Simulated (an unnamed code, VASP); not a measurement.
# TiSe in VASP and in the unnamed code

File INCAR:

```
SYSTEM = TiSe
  PREC = Accurate
  ENCUT = 520
  EDIFF = 1E-6
  ISMEAR = -1
  SIGMA = 0.05
  LREAL = .False.
  LASPH = .True.
  NELM = 60
  ALGO = Normal
  ISIF = 2
  LWAVE = .False.
  LCHARG = .False.
  GGA = PS
  NBANDS = 26
```

KPOINTS

```
regular mesh
0
Gamma
  9 9 5
  0 0 0
```

Contents of POSCAR:

```
TiSe
1.0
    3.5590000000      0.0000000000      0.0000000000
   -1.7795000000      3.0821844121      0.0000000000
    0.0000000000      0.0000000000      6.2200000000
Se Ti
2 2
Direct
    0.6666666667      0.3333333333      0.7500000000
    0.3333333333      0.6666666667      0.2500000000
    0.0000000000      0.0000000000      0.5000000000
    0.0000000000      0.0000000000      0.0000000000
```

Contents of input.yaml:

```yaml
crystal:
  lattice:
    - [3.559, 0.0, 0.0]
    - [-1.7795, 3.0821844121, 0.0]
    - [0.0, 0.0, 6.22]
  atoms:
    - { symbol: Se, position: [0.6666666667, 0.3333333333, 0.75] }
    - { symbol: Se, position: [0.3333333333, 0.6666666667, 0.25] }
    - { symbol: Ti, position: [0.0, 0.0, 0.5] }
    - { symbol: Ti, position: [0.0, 0.0, 0.0] }
hamiltonian:
  xc: pbesol
  pseudopotentials: { kind: paw }
kpoints:
  mp_grid: { grid: [9, 9, 5] }
scf:
  occupations: { method: fermi_dirac, width: 0.05 }
output:
  forces: true
  stress: true
  eigenvalues: true
```

Alike in both runs: task single point; functional PBEsol; k mesh 9 × 9 × 5; occupations fermi-dirac, width 0.05 eV; no spin polarisation.

|  | VASP | unnamed code |
| --- | --- | --- |
| version | VASP 6.6.1 | unnamed code |
| potentials or method | VASP PAW PBE potentials, release 64 (Se, Ti_sv) | unnamed-code PAW |
| plane-wave cutoff (eV) | 520 | 420 |
| valence electrons in the cell | 36 | 56 |

```tsv
	VASP	unnamed code	unnamed code less VASP
gap on the k mesh at the Fermi level (eV)	none	none	-
pressure (GPa)	-0.4	-0.6	-0.25
traceless stress, the component that is largest in VASP (GPa)	6.63	6.62	-0.005
```

VASP's potentials were made for PBE, not for PBEsol. A gap of «none» marks a metal or a gap that the smearing closes. With one functional, cell and mesh, what is left measures potentials, basis and numerics. VASP's potentials hold 36 valence electrons a cell and the unnamed code's 56, so a difference there can come from the potentials and not from the codes.

How long it took:

- unnamed code: 4.6 s of wall time on 1 thread of an Intel Xeon at 2.3 GHz, started by `dft run input.yaml --threads 1 --pin off --max-ram 3584MiB --backend cpu --events-out ev --progress --plain --runs-dir out`.

Each time is that of a single run on a host shared with other jobs, which can slow it. A run may also have computed things that aren't shown. The unnamed code was a development build.
